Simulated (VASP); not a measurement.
# BaTe (Fm-3m) in VASP: settings compared

Aim: see how the results for BaTe move with the level of theory and the settings. Levels: r2SCAN, PBE, HSE06. Tasks: relaxation of cell and atoms, single point.

Everything below comes from runs of VASP 6.6.1. Logs are shortened: lines on timing, memory, paths and dates and some standing lists are left out, and cuts for length are marked.

## 1. The cell of the first run

The structure is cubic, space group Fm-3m (No. 225). Conventional cell: a = 7.065 Å, b = 7.065 Å, c = 7.065 Å, α = 90.00°, β = 90.00°, γ = 90.00°. Within 4.6 Å of Ba (site symmetry m-3m) lie 6 Te at 3.53 Å. Within 4.6 Å of Te (site symmetry m-3m) lie 6 Ba at 3.53 Å.

## 2. Relaxation of cell and atoms, r2SCAN

Contents of POSCAR:

```
BaTe
1.0
    0.0000000000      3.5323793482      3.5323793482
    3.5323793482      0.0000000000      3.5323793482
    3.5323793482      3.5323793482      0.0000000000
Ba Te
1 1
Direct
    0.0000000000      0.0000000000      0.0000000000
    0.5000000000      0.5000000000      0.5000000000
```

Contents of INCAR.step1:

```
SYSTEM = BaTe
ALGO = Normal
EDIFF = 1E-4
ENCUT = 600
GGA = PE
ISMEAR = -1
LASPH = .True.
LCHARG = .False.
LREAL = .False.
LWAVE = .True.
NELM = 100
PREC = Accurate
SIGMA = 0.02
```

Contents of INCAR.step2:

```
SYSTEM = BaTe
ALGO = Normal
EDIFF = 1E-6
EDIFFG = -0.005
ENCUT = 600
IBRION = 2
ISIF = 3
ISMEAR = -1
ISTART = 1
LASPH = .True.
LCHARG = .False.
LMIXTAU = .True.
LREAL = .False.
LWAVE = .False.
METAGGA = R2SCAN
NELM = 100
NSW = 80
PREC = Accurate
SIGMA = 0.02
```

Contents of KPOINTS:

```
k-points
0
Gamma
  6 6 6
  0 0 0
```

Potentials or basis: VASP PAW PBE potentials, release 64 (Ba_sv, Te).

Launch:

```bash
$ cat potpaw_PBE.64/Ba_sv/POTCAR potpaw_PBE.64/Te/POTCAR > POTCAR
$ cp INCAR.step1 INCAR
$ mpirun -np 1 vasp_std > vasp.out
$ cp INCAR.step2 INCAR
$ mpirun -np 1 vasp_std > vasp.out
```

OUTCAR:

```text
SYSTEM = BaTe
   EDIFF = 1E-6
   EDIFFG = -0.005
   ENCUT = 600
   IBRION = 2
   ISIF = 3
   ISMEAR = -1
   ISTART = 1
   LASPH = .True.
   LREAL = .False.
   METAGGA = R2SCAN
   NELM = 100
   NSW = 80
   PREC = Accurate

 ion  position               nearest neighbor table
   1  0.000  0.000  0.000-   2 3.53   2 3.53   2 3.53   2 3.53   2 3.53   2 3.53
   2  0.500  0.500  0.500-   1 3.53   1 3.53   1 3.53   1 3.53   1 3.53   1 3.53

  LATTYP: Found a face centered cubic cell.
 ALAT       =     7.0647586964

  Lattice vectors:

 A1 = (   0.0000000000,   3.5323793482,   3.5323793482)
 A2 = (   3.5323793482,   0.0000000000,   3.5323793482)
 A3 = (   3.5323793482,   3.5323793482,   0.0000000000)

Analysis of symmetry for initial positions (statically):
=====================================================================
 Subroutine PRICEL returns:
 Original cell was already a primitive cell.

 Routine SETGRP: Setting up the symmetry group for a
 face centered cubic supercell.

 Subroutine GETGRP returns: Found 48 space group operations
 (whereof 48 operations were pure point group operations)
 out of a pool of 48 trial point group operations.

The static configuration has the point symmetry O_h .

Analysis of symmetry for dynamics (positions and initial velocities):
=====================================================================
 Subroutine PRICEL returns:
 Original cell was already a primitive cell.

 Routine SETGRP: Setting up the symmetry group for a
 face centered cubic supercell.

 Subroutine GETGRP returns: Found 48 space group operations
 (whereof 48 operations were pure point group operations)
 out of a pool of 48 trial point group operations.

The dynamic configuration has the point symmetry O_h .

 Subroutine INISYM returns: Found 48 space group operations
 (whereof 48 operations are pure point group operations),
 and found     1 'primitive' translations

----------------------------------------------------------------------------------------

                                     Primitive cell

  volume of cell :      88.1520

  direct lattice vectors                    reciprocal lattice vectors
     0.000000000  3.532379348  3.532379348    -0.141547651  0.141547651  0.141547651
     3.532379348  0.000000000  3.532379348     0.141547651 -0.141547651  0.141547651
     3.532379348  3.532379348  0.000000000     0.141547651  0.141547651 -0.141547651

  length of vectors
     4.995538782  4.995538782  4.995538782     0.245167724  0.245167724  0.245167724

  position of ions in fractional coordinates (direct lattice)
     0.000000000  0.000000000  0.000000000
     0.500000000  0.500000000  0.500000000

  ion indices of the primitive-cell ions
   primitive index   ion index
                 1           1
                 2           2

----------------------------------------------------------------------------------------

 KPOINTS: k-points

Automatic generation of k-mesh.
 Grid dimensions read from file:
 generate k-points for:    6    6    6

 Generating k-lattice:

  Cartesian coordinates                     Fractional coordinates (reciprocal lattice)
    -0.023591275  0.023591275  0.023591275     0.166666667  0.000000000  0.000000000
     0.023591275 -0.023591275  0.023591275     0.000000000  0.166666667  0.000000000
     0.023591275  0.023591275 -0.023591275     0.000000000  0.000000000  0.166666667

  Length of vectors
     0.040861287  0.040861287  0.040861287

  Shift w.r.t. Gamma in fractional coordinates (k-lattice)
     0.000000000  0.000000000  0.000000000

 Subroutine IBZKPT returns following result:
 ===========================================

 Found     16 irreducible k-points:

 Following reciprocal coordinates:
            Coordinates               Weight
  0.000000  0.000000  0.000000      1.000000
  0.166667  0.000000  0.000000      8.000000
  0.333333  0.000000  0.000000      8.000000
  0.500000  0.000000  0.000000      4.000000
  0.166667  0.166667  0.000000      6.000000
  0.333333  0.166667  0.000000     24.000000
[... 8 lines left out ...]
 -0.333333  0.333333  0.166667     24.000000
 -0.333333  0.500000  0.166667     12.000000
   k-points           NKPTS =     16   k-points in BZ     NKDIM =     16   number of bands    NBANDS=     12
   number of dos      NEDOS =    301   number of ions     NIONS =      2
   total plane-waves  NPLWV =  64000
   dimension x,y,z NGX =    40 NGY =   40 NGZ =   40
   dimension x,y,z NGXF=    80 NGYF=   80 NGZF=   80
   ions per type =               1   1
   NGX,Y,Z   is equivalent  to a cutoff of  13.31, 13.31, 13.31 a.u.
   NGXF,Y,Z  is equivalent  to a cutoff of  26.62, 26.62, 26.62 a.u.
 SYSTEM =  BaTe
   PREC   = accura    normal or accurate (medium, high low for compatibility)
   ISTART =      1    job   : 0-new  1-cont  2-samecut
   ICHARG =      0    charge: 1-file 2-atom 10-const
   ISPIN  =      1    spin polarized calculation?
   LNONCOLLINEAR =      F non collinear calculations
   LSORBIT =      F    spin-orbit coupling
   LASPH  =      T    aspherical Exc in radial PAW
   ENCUT  =  600.0 eV  44.10 Ry    6.64 a.u.   9.98  9.98  9.98*2*pi/ulx,y,z
   NELM   =    100;   NELMIN=  2; NELMDL=  0     # of ELM steps
   EDIFF  = 0.1E-05   stopping-criterion for ELM
   LREAL  =      F    real-space projection
   EDIFFG = -.5E-02   stopping-criterion for IOM
   NSW    =     80    number of steps for IOM
   IBRION =      2    ionic relax: 0-MD 1-quasi-New 2-CG
   NFREE  =      1    steps in history (QN), initial steepest desc. (CG)
   ISIF   =      3    stress and relaxation
   ISYM   =      2    0-nonsym 1-usesym 2-fastsym
   POTIM  = 0.5000    time-step for ionic-motion
   TEBEG  =    0.0;   TEEND  =   0.0 temperature during run
   PSTRESS=    0.0 pullay stress
   NELECT =      16.0000    total number of electrons
   NUPDOWN=      -1.0000    fix difference up-down
   EMIN   =  10.00;   EMAX   =-10.00  energy-range for DOS
   EFERMI =   0.00;   METHOD = LEGACY
   ISMEAR =    -1;   SIGMA  =   0.02  broadening in eV -4-tet -1-fermi 0-gaus
   EFERMI_NEDOS =   21; number of points for ismear=-14 and -15
   IALGO  =     38    algorithm
   IMIX   =      4    mixing-type and parameters
     AMIX     =   0.40;   BMIX     =  1.00
     AMIX_MAG =   1.60;   BMIX_MAG =  1.00
  volume/ion in A,a.u.               =      44.08       297.44
  Fermi-wavevector in a.u.,A,eV,Ry     =   0.926910  1.751606 11.689606  0.859162
  Thomas-Fermi vector in A             =   2.052923
   LORBIT       =      0    0 simple, 1 ext, 2 COOP (PROOUT), +10 PAW based schemes
   METAGGA = R2SCAN    functional components
   LHFCALC =     F    Hartree Fock is set to
   AEXX    =    0.0000 exact exchange contribution
   IVDW    =     0    specifies the selected vdW correction
   LEPSILON=     F    determine dielectric tensor
   LRPA    =     F    only Hartree local field effects (RPA)
 conjugate gradient relaxation of ions
 non-spin polarized calculation
  energy-cutoff  :      600.00
  volume of cell :       88.15
 maximum number of plane-waves:      2956
   NGX = 19   NGY = 19   NGZ = 19

--------------------------------------- Ionic step        1  -------------------------------------------

 number of electron      16.0000000 magnetization

 Free energy of the ion-electron system (eV)
  ---------------------------------------------------
  ext. energy  EPLUGINS =         0.00000000
  ---------------------------------------------------
  free energy    TOTEN  =       -56.02895729 eV

  energy without entropy =      -56.02895729  energy(sigma->0) =      -56.02895729

------------------------ aborting loop because EDIFF is reached ----------------------------------------

  FORCE on cell =-STRESS in cart. coord.  units (eV):
  Direction    XX          YY          ZZ          XY          YZ          ZX
  --------------------------------------------------------------------------------------
  -------------------------------------------------------------------------------------
  Total        0.1599843      0.1599843      0.1599843      0.0000000      0.0000000      0.0000000
  in kB        2.9077421      2.9077421      2.9077421      0.0000000      0.0000000      0.0000000
  external PRESSURE =       2.9077421 kB  Pullay stress =       0.0000000 kB

 VOLUME and BASIS-vectors are now :
 -----------------------------------------------------------------------------
  energy-cutoff  :      600.00
  volume of cell :       88.15
      direct lattice vectors                 reciprocal lattice vectors
     0.000000000  3.532379348  3.532379348    -0.141547651  0.141547651  0.141547651
     3.532379348  0.000000000  3.532379348     0.141547651 -0.141547651  0.141547651
     3.532379348  3.532379348  0.000000000     0.141547651  0.141547651 -0.141547651

 POSITION                                       TOTAL-FORCE (eV/Angst)
 -----------------------------------------------------------------------------------
      0.00000      0.00000      0.00000         0.000000     -0.000000      0.000000
      3.53238      3.53238      3.53238        -0.000000      0.000000      0.000000
 -----------------------------------------------------------------------------------
    total drift:                                0.000000     -0.000000     -0.000000

  FREE ENERGIE OF THE ION-ELECTRON SYSTEM (eV)
  ---------------------------------------------------
  free  energy   TOTEN  =       -56.0289572936 eV
[... 17 lines left out ...]
 VOLUME and BASIS-vectors are now :
 -----------------------------------------------------------------------------
  energy-cutoff  :      600.00
  volume of cell :       89.18
      direct lattice vectors                 reciprocal lattice vectors
     0.000000000  3.546010917  3.546010917    -0.141003514  0.141003514  0.141003514
     3.546010917  0.000000000  3.546010917     0.141003514 -0.141003514  0.141003514
     3.546010917  3.546010917 -0.000000000     0.141003514  0.141003514 -0.141003514

 POSITION                                       TOTAL-FORCE (eV/Angst)
 -----------------------------------------------------------------------------------
      0.00000      3.54601      3.54601        -0.000000     -0.000000     -0.000000
      3.54601      3.54601      3.54601         0.000000      0.000000      0.000000
 -----------------------------------------------------------------------------------
    total drift:                               -0.000000     -0.000000     -0.000000

  FREE ENERGIE OF THE ION-ELECTRON SYSTEM (eV)
  ---------------------------------------------------
  free  energy   TOTEN  =       -56.0296549506 eV

  energy  without entropy=      -56.0296549506  energy(sigma->0) =      -56.02965495

--------------------------------------- Ionic step        3  -------------------------------------------

 number of electron      16.0000000 magnetization

 Free energy of the ion-electron system (eV)
  ---------------------------------------------------
  ext. energy  EPLUGINS =         0.00000000
  ---------------------------------------------------
  free energy    TOTEN  =       -56.02969744 eV

  energy without entropy =      -56.02969744  energy(sigma->0) =      -56.02969744

 E-fermi :   2.2480     XC(G=0):  -8.4754

 val. band max:        1.8367850084   @ k =   0.0000   0.0000   0.0000
 cond. band min:       3.7866935085   @ k =   0.5000   0.5000   0.0000
 fundamental gap:      1.9499085000
 Fermi energy:         2.2479849548

 k-point     1 :       0.0000    0.0000    0.0000
  band No.  band energies     occupation
      1     -26.0740      2.00000
      2     -10.7934      2.00000
      3     -10.7934      2.00000
      4     -10.7934      2.00000
      5      -7.8963      2.00000
      6       1.8368      2.00000
      7       1.8368      2.00000
      8       1.8368      2.00000
      9       5.1986      0.00000
     10       5.1986      0.00000
     11       5.1986      0.00000
     12       5.2663      0.00000

 k-point     2 :       0.1667    0.0000    0.0000
  band No.  band energies     occupation
      1     -26.0712      2.00000
      2     -10.8961      2.00000
      3     -10.7957      2.00000
      4     -10.7957      2.00000
      5      -7.7221      2.00000
      6       1.1047      2.00000
      7       1.4969      2.00000
      8       1.4969      2.00000
      9       5.2505      0.00000
     10       5.5346      0.00000
     11       5.5346      0.00000
     12       6.2747      0.00000
[... 221 lines left out ...]
 VOLUME and BASIS-vectors are now :
 -----------------------------------------------------------------------------
  energy-cutoff  :      600.00
  volume of cell :       88.97
      direct lattice vectors                 reciprocal lattice vectors
     0.000000000  3.543319999  3.543319999    -0.141110597  0.141110597  0.141110597
     3.543319999  0.000000000  3.543319999     0.141110597 -0.141110597  0.141110597
     3.543319999  3.543319999 -0.000000000     0.141110597  0.141110597 -0.141110597

 POSITION                                       TOTAL-FORCE (eV/Angst)
 -----------------------------------------------------------------------------------
      0.00000      0.00000      0.00000         0.000000      0.000000     -0.000000
      3.54332      3.54332      3.54332         0.000000      0.000000      0.000000
 -----------------------------------------------------------------------------------
    total drift:                                0.000000     -0.000000     -0.000000

  FREE ENERGIE OF THE ION-ELECTRON SYSTEM (eV)
  ---------------------------------------------------
  free  energy   TOTEN  =       -56.0296974423 eV

  energy  without entropy=      -56.0296974422  energy(sigma->0) =      -56.02969744

 reached required accuracy - stopping structural energy minimisation
```

Run time: 2.9 min. Hardware: 1 thread of Intel Xeon Platinum 8275CL at 3.00GHz (Skylake/Cascade Lake), shared host; peak memory 0.27 GiB.

What came out:

| Quantity | Value |
| --- | --- |
| Free energy | -56.0297 eV |
| Relaxed volume | 44.49 Å³/atom |
| Relaxed cell | a = 5.011 Å, b = 5.011 Å, c = 5.011 Å, α = 60.00°, β = 60.00°, γ = 60.00° |
| Space group after relaxing (to 0.1 Å) | Fm-3m (No. 225) |
| Energy gained by relaxing | 0.4 meV/atom |
| Ionic steps | 3 |
| Pressure after relaxing | 0.0 GPa |
| Band gap on the k mesh | 1.95 eV (least direct gap 2.34 eV) |

The path:
| step | energy change (eV) | largest force (eV/Å) | pressure (GPa) | volume (Å³) |
| --- | --- | --- | --- | --- |
| 1 | 0.0000 | 0.0000 | 0.29 | 88.15 |
| 2 | -0.0007 | 0.0000 | -0.07 | 89.18 |
| 3 | -0.0007 | 0.0000 | 0.00 | 88.97 |

Final structure:
```
CELL_PARAMETERS angstrom
0.00000 3.54332 3.54332
3.54332 0.00000 3.54332
3.54332 3.54332 0.00000
ATOMIC_POSITIONS crystal
Ba 0.00000 0.00000 0.00000
Te 0.50000 0.50000 0.50000
```

Levels at points of the mesh, in eV from the valence-band top:
```tsv
k point	band 4	band 5	band 6	band 7	band 8	band 9	band 10	band 11	band 12
(0.00, 0.00, 0.00)	-12.63	-9.73	0.00	0.00	0.00	3.36	3.36	3.36	3.43
(0.50, 0.00, 0.00)	-12.64	-9.06	-2.12	-1.05	-1.05	4.59	5.17	5.33	5.33
(0.50, 0.50, 0.00)	-12.70	-9.53	-1.14	-0.39	-0.39	1.95	4.89	5.19	6.06
```

Caveat: the PAW data sets were made with another functional, which shifts forces and pressure a little; spin-orbit coupling is left out, which moves the levels of the heavy elements. A k mesh can miss the band edges.

[end of part 1 of 2]
